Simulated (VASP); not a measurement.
Write the native input for VASP 6.6.1 that does the following.

- Task: single point
- Functional: PBE
- Potentials or basis: VASP PAW PBE potentials, release 64 (Be, H)
- Cutoff: 600 eV
- k mesh: 6 × 4 × 6
- Occupations: gaussian, width 0.1 eV
- Spin: no spin polarisation
- Dipole correction: no
- Further INCAR settings: ALGO = Normal; EDIFF = 1e-06; NBANDS = 13

The structure of BeH2 lies in POSCAR:

```
BeH2
1.0
    1.1617713464     -2.0122469987      0.0000000000
   -3.4853140392     -2.0122469987      0.0000000000
    0.0000000000      1.3414979991     -5.0855084530
Be H
2 4
Direct
    0.2500000000      0.7500000000      0.5000000000
    0.7500000000      0.2500000000      0.5000000000
    0.6643221059      0.5547740353      0.3286442118
    0.1643221059      0.0547740353      0.3286442118
    0.8356778941      0.9452259647      0.6713557882
    0.3356778941      0.4452259647      0.6713557882
```

These files were run (other wordings do the same):

INCAR

```
PREC     = Accurate       # precision mode
ENCUT    = 600            # plane-wave cutoff, eV
EDIFF    = 1E-6           # SCF threshold, eV
ISMEAR   = 0              # smearing method
SIGMA    = 0.1            # smearing width, eV
LREAL    = False          # projectors in reciprocal space
LASPH    = True           # aspherical terms in the spheres
NELM     = 120            # most SCF steps
ALGO     = Normal         # electronic algorithm
ISIF     = 2              # what is computed and relaxed
LWAVE    = False          # write WAVECAR
LCHARG   = False          # write CHGCAR
GGA      = PE             # functional
NBANDS   = 13             # bands
GGA_COMPAT= False
```

KPOINTS

```
regular mesh
0
Gamma
  6 4 6
```

Potentials or basis: VASP PAW PBE potentials, release 64 (Be, H).

The run is started by

```sh
$ cat potpaw_PBE.64/Be/POTCAR potpaw_PBE.64/H/POTCAR > POTCAR
$ mpirun -np 1 vasp_std > vasp.out
```

It gave:

* Pressure: 0.0 GPa
* Largest force: 0.013 eV/Å
* Band gap on the k mesh: 4.67 eV

Caveat: the k points lie up to 0.46 Å⁻¹ apart.

Run time: 46 s on 1 thread of Intel Xeon 8259CL, on a shared host, peak memory 0.18 GiB.
